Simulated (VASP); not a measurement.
## GaSb: single point with PBE

GaSb:

```
CELL_PARAMETERS angstrom
0.00000 3.10966 3.10966
3.10966 0.00000 3.10966
3.10966 3.10966 0.00000
ATOMIC_POSITIONS crystal
Ga 0.00000 0.00000 0.00000
Sb 0.25000 0.25000 0.25000
```

```yaml
Program: VASP 6.6.1
Task: single point
Functional: PBE
Potentials_or_basis: VASP PAW PBE potentials, release 64 (Ga_d, Sb)
Cutoff: 500 eV
k_mesh: 6 × 6 × 6
Occupations: fermi-dirac, width 0.02 eV
Spin: no spin polarisation
```

The pressure is 0.0 GPa and the band gap on the k mesh is zero (filled and empty bands touch).

Levels at points of the mesh, in eV from the Fermi level:
```csv
k point,band 7,band 8,band 9,band 10,band 11,band 12
"(0.00, 0.00, 0.00)",-0.32,-0.01,-0.01,-0.01,2.77,2.77
"(0.50, 0.00, 0.00)",-6.15,-1.09,-1.09,0.29,3.73,3.73
"(0.50, 0.50, 0.00)",-6.61,-2.42,-2.42,0.94,1.33,8.35
```

It took 12 s on 1 thread of Intel Xeon 8481C (shared host), peak memory 0.18 GiB.

Caveat: semilocal functionals underestimate gaps, and a narrow one can read as zero; spin-orbit coupling is left out, which moves the levels of the heavy elements.
